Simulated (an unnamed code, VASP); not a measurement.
## Two plane-wave programs on AlRuN

```xyz
3
Lattice="3.1235 0.0000 0.0000 -1.5617 2.7050 0.0000 0.0000 0.0000 4.3100" Properties=species:S:1:pos:R:3 pbc="T T T"
Al    0.0000    1.8033    1.3715
Ru    1.5617    0.9017    3.2661
N     1.5617    0.9017    1.0393
```

Alike in both runs: functional PBE; k mesh 12 × 12 × 8; occupations gaussian, width 0.1 eV; collinear spin.

The unnamed code relaxed the structure, and its values are those at the end. VASP's run is a single point on that final structure, the one shown.

|  | VASP | unnamed code |
| --- | --- | --- |
| version | VASP 6.6.1 | unnamed code |
| potentials or method | VASP PAW PBE potentials, release 64 (Al, Ru_pv, N) | scalar-relativistic, plane waves, PAW |
| plane-wave cutoff (eV) | 520 | 420 |
| valence electrons in the cell | 22 | 24 |

|  | VASP | unnamed code | unnamed code less VASP |
| --- | --- | --- | --- |
| gap on the k mesh at the Fermi level (eV) | none | none | - |
| pressure (GPa) | -0.1 | 0.0 | +0.11 |
| rms of the force components (eV/Å) | 0.006 | 0.000 | -0.0062 |
| net moment per atom (μB) | 0.03 | 0.04 | +0.005 |
| size of the moment on the site where the two differ most (μB) | 0.09 | 0.08 | -0.008 |

Site moments also hang on the region over which each program counts them. A gap of «none» marks a metal or a gap that the smearing closes. VASP's potentials hold 22 valence electrons a cell and the unnamed code's 24, so a difference there can come from the potentials and not from the codes.

Run times:

- unnamed code: 78 s of wall time on 1 thread of an Intel Xeon 6975P-C (Granite Rapids), started by `dft run input.yaml --threads 1 --pin off --max-ram 2560MiB --backend cpu --events-out ev --progress --plain --runs-dir out`.

Each run was timed once on a host shared with other jobs, which can slow it. The unnamed code's time covers its whole relaxation, of 6 steps. The unnamed code was a development build.
